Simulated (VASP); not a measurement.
## Pb: single point with PBE

System: Pb.

```
Pb
1.0
     4.38452    0.00000    0.00000
     0.00000    4.38452    0.00000
    -2.19226   -2.19226    4.81960
Pb
1
Direct
  0.00000 0.00000 0.00000
```

```json
{
  "Program": "VASP 6.6.1",
  "Task": "single point",
  "Functional": "PBE",
  "Potentials or basis": "VASP PAW PBE potentials, release 64 (Pb_d)",
  "Cutoff": "400 eV",
  "k mesh": "8 × 8 × 8",
  "Occupations": "gaussian, width 0.1 eV",
  "Spin": "no spin polarisation"
}
```

```
Pressure               : -3.4 GPa
Band gap on the k mesh : zero (bands 7 and 8 overlap by 1.20 eV)
```

Stress tensor (GPa, compression positive):
```
-4.02  0.00  0.00
 0.00 -4.02  0.00
 0.00  0.00 -2.19
```

Levels at points of the mesh, in eV from the Fermi level:
| k point | band 5 | band 6 | band 7 | band 8 | band 9 | band 10 |
| --- | --- | --- | --- | --- | --- | --- |
| (0.00, 0.00, 0.00) | -17.38 | -8.58 | 0.79 | 2.16 | 2.16 | 2.78 |
| (0.50, 0.00, 0.00) | -17.39 | -8.17 | -1.10 | 0.59 | 2.51 | 3.87 |
| (0.50, 0.50, 0.00) | -17.37 | -7.84 | -0.51 | -0.15 | 1.03 | 3.88 |
| (0.00, 0.00, 0.50) | -17.38 | -8.46 | -0.98 | 1.92 | 1.92 | 4.49 |

It took 36 s on 1 thread of AMD EPYC 7R43 64-Core Processor (Zen 3), on a shared host, peak memory 0.16 GiB.

Caveat: spin-orbit coupling is left out, which moves the levels of the heavy elements.
